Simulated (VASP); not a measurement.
# Mg (I4/mmm) in VASP: notebook, part 2 of 2

VASP 6.6.1. Earlier steps stand in the parts before.

### Step 4. Single point, LDA (strain +0.050 along x and y, -0.050 along z)

INCAR

```
PREC     = Accurate       # precision mode
ENCUT    = 520            # plane-wave cutoff, eV
EDIFF    = 1E-6           # SCF threshold, eV
ISMEAR   = 0              # smearing method
SIGMA    = 0.15           # smearing width, eV
LREAL    = F              # projectors in reciprocal space
LASPH    = T              # aspherical terms in the spheres
NELM     = 60             # most SCF steps
ALGO     = Normal         # electronic algorithm
ISIF     = 2              # what is computed and relaxed
LWAVE    = F              # write WAVECAR
LCHARG   = T              # write CHGCAR
GGA      = CA             # functional
LELF     = T              # ELF
LVHAR    = T            
NBANDS   = 7              # bands
```

KPOINTS

```
Automatic mesh
0
Gamma
  18 18 18
```

POSCAR

```
Mg
1.0
   -1.8614027215      1.8614027215      1.6841262719
    1.8614027215     -1.8614027215      1.6841262719
    1.8614027215      1.8614027215     -1.6841262719
Mg
1
Direct
    0.0000000000      0.0000000000      0.0000000000
```

Potentials or basis: VASP PAW LDA potentials, release 64 (Mg).

On the command line:

```bash
$ cat potpaw_LDA.64/Mg/POTCAR > POTCAR
$ mpirun -np 1 vasp_std > vasp.out
```

OUTCAR:

```text
PREC = Accurate
   ENCUT = 520
   EDIFF = 1E-6
   ISMEAR = 0
   LREAL = F
   LASPH = T
   NELM = 60
   ISIF = 2
   GGA = CA

 ion  position               nearest neighbor table
   1  0.000  0.000  0.000-

  LATTYP: Found a body centered tetragonal cell.
 ALAT       =     3.7228054430
 C/A-ratio  =     0.9047619048

  Lattice vectors:

 A1 = (  -1.8614027215,   1.8614027215,   1.6841262719)
 A2 = (   1.8614027215,  -1.8614027215,   1.6841262719)
 A3 = (   1.8614027215,   1.8614027215,  -1.6841262719)

Analysis of symmetry for initial positions (statically):
=====================================================================
 Subroutine PRICEL returns:
 Original cell was already a primitive cell.

 Routine SETGRP: Setting up the symmetry group for a
 body centered tetragonal supercell.

 Subroutine GETGRP returns: Found 16 space group operations
 (whereof 16 operations were pure point group operations)
 out of a pool of 16 trial point group operations.

The static configuration has the point symmetry D_4h.

Analysis of symmetry for dynamics (positions and initial velocities):
=====================================================================
 Subroutine PRICEL returns:
 Original cell was already a primitive cell.

 Routine SETGRP: Setting up the symmetry group for a
 body centered tetragonal supercell.

 Subroutine GETGRP returns: Found 16 space group operations
 (whereof 16 operations were pure point group operations)
 out of a pool of 16 trial point group operations.

The dynamic configuration has the point symmetry D_4h.

 Subroutine INISYM returns: Found 16 space group operations
 (whereof 16 operations are pure point group operations),
 and found     1 'primitive' translations

----------------------------------------------------------------------------------------

                                     Primitive cell
[... 108 lines left out ...]
     AMIX     =   0.40;   BMIX     =  1.00
     AMIX_MAG =   1.60;   BMIX_MAG =  1.00
  volume/ion in A,a.u.               =      23.34       157.51
  Fermi-wavevector in a.u.,A,eV,Ry     =   0.721738  1.363888  7.087358  0.520906
  Thomas-Fermi vector in A             =   1.811523
   LORBIT       =      0    0 simple, 1 ext, 2 COOP (PROOUT), +10 PAW based schemes
   GGA     = CA    functional components
   LHFCALC =     F    Hartree Fock is set to
   AEXX    =    0.0000 exact exchange contribution
   IVDW    =     0    specifies the selected vdW correction
   LEPSILON=     F    determine dielectric tensor
   LRPA    =     F    only Hartree local field effects (RPA)
 non-spin polarized calculation
 Gauss-broadening in eV      SIGMA  =   0.15
  energy-cutoff  :      520.00
  volume of cell :       23.34
 maximum number of plane-waves:       641
   NGX = 11   NGY = 11   NGZ = 11

 number of electron       2.0000000 magnetization

 Free energy of the ion-electron system (eV)
  ---------------------------------------------------
  ext. energy  EPLUGINS =         0.00000000
  ---------------------------------------------------
  free energy    TOTEN  =        -1.76438493 eV

  energy without entropy =       -1.75922249  energy(sigma->0) =       -1.76180371

 E-fermi :   2.3928     XC(G=0):  -8.6286

 val. band max:        2.3917097922   @ k =  -0.4444  -0.4444   0.2222
 cond. band min:       2.4158018008   @ k =   0.3889   0.1667  -0.0000
 fundamental gap:      0.0240920087
 Fermi energy:         2.3927841049

 k-point     1 :       0.0000    0.0000    0.0000
  band No.  band energies     occupation
      1      -4.4621      2.00000
      2      13.9851      0.00000
      3      16.0054      0.00000
      4      16.0054      0.00000
      5      16.1150      0.00000
      6      16.1150      0.00000
      7      16.1956      0.00000
[... 221 lines left out ...]
 k-point    24 :      -0.2222    0.0556    0.0000
  band No.  band energies     occupation
      1      -3.5267      2.00000
      2      10.3325      0.00000
      3      11.0494      0.00000
      4      13.3349      0.00000
      5      13.8979      0.00000
      6      16.4136      0.00000
      7      18.3335      0.00000

 [... further k-points ...]

------------------------ aborting loop because EDIFF is reached ----------------------------------------

  FORCE on cell =-STRESS in cart. coord.  units (eV):
  Direction    XX          YY          ZZ          XY          YZ          ZX
  --------------------------------------------------------------------------------------
  -------------------------------------------------------------------------------------
  Total       -0.4070122     -0.4070122     -0.4068263      0.0000000     -0.0000000      0.0000000
  in kB      -27.9384748    -27.9384748    -27.9257156      0.0000000     -0.0000000      0.0000000
  external PRESSURE =     -27.9342217 kB  Pullay stress =       0.0000000 kB

 VOLUME and BASIS-vectors are now :
 -----------------------------------------------------------------------------
  energy-cutoff  :      520.00
  volume of cell :       23.34
      direct lattice vectors                 reciprocal lattice vectors
    -1.861402721  1.861402721  1.684126272     0.000000000  0.268614628  0.296889852
     1.861402721 -1.861402721  1.684126272     0.268614628  0.000000000  0.296889852
     1.861402721  1.861402721 -1.684126272     0.268614628  0.268614628  0.000000000

 POSITION                                       TOTAL-FORCE (eV/Angst)
 -----------------------------------------------------------------------------------
      0.00000      0.00000      0.00000         0.000000      0.000000      0.000000
 -----------------------------------------------------------------------------------
    total drift:                                0.000000      0.000000      0.000000

  FREE ENERGIE OF THE ION-ELECTRON SYSTEM (eV)
  ---------------------------------------------------
  free  energy   TOTEN  =        -1.7643849280 eV

  energy  without entropy=       -1.7592224866  energy(sigma->0) =       -1.76180371
```

It took 28 s on 1 thread of Intel Xeon 8481C, shared host; peak memory 0.19 GiB.

What came out:

```
Free energy            : -1.7644 eV
Pressure               : -2.8 GPa
Band gap on the k mesh : zero (bands 1 and 2 overlap by 4.45 eV)
```

Levels at points of the mesh, in eV from the Fermi level:
```csv
k point,band 1,band 2,band 3,band 4
"(0.00, 0.00, 0.00)",-6.85,11.59,13.61,13.61
"(0.50, 0.00, 0.00)",-1.26,-0.67,8.06,8.60
"(0.50, 0.50, 0.00)",-1.69,-1.41,9.84,10.26
"(0.50, 0.50, 0.50)",3.04,3.04,3.63,4.12
```

Caveat: the cell differs from its parent crystal (strain +0.050 along x and y, -0.050 along z).

### Step 5. Single point, LDA (strain +0.050 along x and y, -0.025 along z)

INCAR

```
PREC = Accurate ; ENCUT = 520
EDIFF = 1E-6 ; ISMEAR = 0
SIGMA = 0.15 ; LREAL = False
LASPH = True ; NELM = 60
ALGO = Normal ; ISIF = 2
LWAVE = False ; LCHARG = False
GGA = CA ; NBANDS = 7
```

KPOINTS

```
regular mesh
0
Gamma
  18 18 18
```

POSCAR

```
Mg
1.0
   -1.8614027215      1.8614027215      1.7284453843
    1.8614027215     -1.8614027215      1.7284453843
    1.8614027215      1.8614027215     -1.7284453843
Mg
1
Direct
    0.0000000000      0.0000000000      0.0000000000
```

On the command line:

```bash
$ cat potpaw_LDA.64/Mg/POTCAR > POTCAR
$ mpirun -np 1 vasp_std > vasp.out
```

It took 28 s on 1 thread of Intel Xeon 8481C, shared host; peak memory 0.19 GiB.

The run converged. Its results:

```yaml
Free_energy: -1.7521 eV
Pressure: -3.5 GPa
Band_gap_on_the_k_mesh: zero (bands 1 and 2 overlap by 4.46 eV)
```

Levels at points of the mesh, in eV from the Fermi level:
```tsv
k point	band 1	band 2	band 3	band 4	band 5	band 6
(0.00, 0.00, 0.00)	-6.74	11.75	13.20	13.20	13.73	13.73
(0.50, 0.00, 0.00)	-1.27	-0.76	8.10	8.52	9.46	10.85
(0.50, 0.50, 0.00)	-1.58	-1.29	9.38	9.71	10.88	11.48
(0.50, 0.50, 0.50)	3.17	3.17	3.74	4.16	4.86	7.13
```

Caveat: the cell differs from its parent crystal (strain +0.050 along x and y, -0.025 along z); the cell stands under tension.

### Step 6. Single point, LDA (strain -0.050 along x and y, +0.050 along z)

INCAR

```
ALGO     = Normal         # electronic algorithm
EDIFF    = 1E-6           # SCF threshold, eV
ENCUT    = 520            # plane-wave cutoff, eV
GGA      = CA             # functional
ISIF     = 2              # what is computed and relaxed
ISMEAR   = 0              # smearing method
LASPH    = T              # aspherical terms in the spheres
LCHARG   = F              # write CHGCAR
LREAL    = F              # projectors in reciprocal space
LWAVE    = F              # write WAVECAR
NBANDS   = 7              # bands
NELM     = 100            # most SCF steps
PREC     = Accurate       # precision mode
SIGMA    = 0.15           # smearing width, eV
```

KPOINTS

```
k-points
0
Gamma
  18 18 18
```

POSCAR

```
Mg
1.0
   -1.6841262719      1.6841262719      1.8614027215
    1.6841262719     -1.6841262719      1.8614027215
    1.6841262719      1.6841262719     -1.8614027215
Mg
1
Direct
    0.0000000000      0.0000000000      0.0000000000
```

Potentials or basis: VASP PAW LDA potentials, release 64 (Mg).

On the command line:

```bash
$ cat potpaw_LDA.64/Mg/POTCAR > POTCAR
$ mpirun -np 1 vasp_std > vasp.out
```

Wall time 12 s (1 thread of Intel Xeon 8481C, shared host); peak memory 0.19 GiB.

It converged, with:

```yaml
Free_energy: -1.7851 eV
Pressure: 0.6 GPa
Band_gap_on_the_k_mesh: zero (bands 1 and 2 overlap by 3.76 eV)
```

Stress tensor (GPa, compression positive):
```
0.50 0.00 0.00
0.00 0.50 0.00
0.00 0.00 0.80
```

Levels at points of the mesh, in eV from the Fermi level:
```tsv
k point	band 1	band 2	band 3	band 4
(0.00, 0.00, 0.00)	-7.31	12.94	12.94	14.59
(0.50, 0.00, 0.00)	-1.72	-1.15	9.57	10.50
(0.50, 0.50, 0.00)	-1.26	-0.45	7.84	8.80
(0.50, 0.50, 0.50)	2.54	3.33	4.63	4.91
```

Caveat: the cell differs from its parent crystal (strain -0.050 along x and y, +0.050 along z).

### Step 7. The runs side by side

| cell | gap on the mesh (eV) | pressure (GPa) |
| --- | --- | --- |
| a = 3.072 Å, angles 111.5, 111.5, 105.4°, 1 atom | none | -1.4 |
| a = 3.072 Å, angles 107.5, 107.5, 113.5°, 1 atom | none | -1.4 |
| a = 3.125 Å, angles 106.9, 106.9, 114.8°, 1 atom | none | -2.8 |
| a = 3.149 Å, angles 107.5, 107.5, 113.4°, 1 atom | none | -3.5 |
| a = 3.023 Å, angles 112.3, 112.3, 104.0°, 1 atom | none | 0.6 |

Alike in all rows: task single point; level LDA; potentials or basis VASP PAW LDA potentials, release 64 (Mg); no spin polarisation; k mesh 18 × 18 × 18; cutoff (eV) 520; smearing gaussian 0.15 eV.

Caveats: the cell stands under tension (at least some runs).

Total energies depend on the potentials used, so only differences within one code and one set of settings carry meaning.

The gap in the log of VASP goes by the Fermi energy; the results here count the filled bands.